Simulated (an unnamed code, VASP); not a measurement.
Two plane-wave programs on ScSi3

```
CELL_PARAMETERS angstrom
4.01517 -0.04758 0.03087
-0.04758 3.93720 0.00165
0.03087 0.00165 4.00942
ATOMIC_POSITIONS crystal
Sc 0.01449 0.95976 0.01201
Si 0.00549 0.52379 0.47858
Si 0.49961 0.49399 0.99846
Si 0.48042 0.02246 0.51095
```

Change from the starting cell: all atoms moved at random (sigma 0.1 Å), cell strained at random (1 %).

Alike in both runs: task single point; functional PBE; k mesh 8 × 8 × 8; occupations gaussian, width 0.05 eV; no spin polarisation.

|  | VASP | unnamed code |
| --- | --- | --- |
| version | VASP 6.6.1 | unnamed code |
| potentials or method | VASP PAW PBE potentials, release 64 (Sc_sv, Si), cutoff 520 eV | scalar-relativistic, plane waves, PAW |
| valence electrons in the cell | 23 | 23 |

|  | VASP | unnamed code | unnamed code less VASP |
| --- | --- | --- | --- |
| gap on the k mesh at the Fermi level (eV) | none | none | - |
| pressure (GPa) | 0.9 | 0.8 | -0.13 |
| traceless stress, the component that is largest in VASP (GPa) | -1.96 | -1.94 | +0.017 |
| rms of the force components (eV/Å) | 0.739 | 0.734 | -0.0049 |

Atom by atom the forces differ by 0.005 eV/Å (rms over components). A gap of «none» marks a metal or a gap that the smearing closes.

Cost of the runs:

- unnamed code: 16 s of wall time on 2 threads of an Arm Neoverse V1, started by `dft run input.yaml --threads 2 --pin off --max-ram 2662MiB --backend cpu --events-out ev --progress --plain --runs-dir out`.

Each run was timed once on a host shared with other jobs, which can slow it. A run may also have computed things that aren't shown. The unnamed code was a development build.
